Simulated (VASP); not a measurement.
Runs of VASP 6.6.1 on MgSe. The structure is that of space group Fm-3m (No. 225), or close to it. The cells are those of the table. 

```csv
cell,gap on the mesh (eV),pressure (GPa)
"a = 3.855, b = 3.855, c = 3.758 Å, angles 60.8, 60.8, 61.7°, 2 atoms",1.48,2.0
"a = 3.854, b = 3.854, c = 3.879 Å, angles 59.8, 59.8, 59.6°, 2 atoms",(b),1.9
"a = 3.855, b = 3.855, c = 3.927 Å, angles 59.4, 59.4, 58.8°, 2 atoms",1.58,1.9
"a = 3.855, b = 3.855, c = 3.903 Å, angles 59.6, 59.6, 59.2°, 2 atoms",1.66,1.9
"a = 3.855, b = 3.855, c = 3.975 Å, angles 59.0, 59.0, 57.9°, 2 atoms",(a),2.0
```

Alike in all rows: task single point; level PBE; potentials or basis VASP PAW PBE potentials, release 64 (Mg, Se); no spin polarisation; k mesh 8 × 8 × 8; cutoff (eV) 600; smearing gaussian 0.05 eV.

Fill in the values left out.

(a) 1.38; (b) 1.74.

A k mesh can miss the band edges, and the runs leave out spin-orbit coupling on Se.

Run times: 5 timed runs behind this (PBE single point; inputs of 2 atoms) took 25 to 28 s of wall time each (median 26 s), on one MPI rank of Intel Xeon Platinum 8259CL (Skylake/Cascade Lake). Launch command: `mpirun -np 1 vasp_std > vasp.out`. The hosts were shared, so the times are rough.
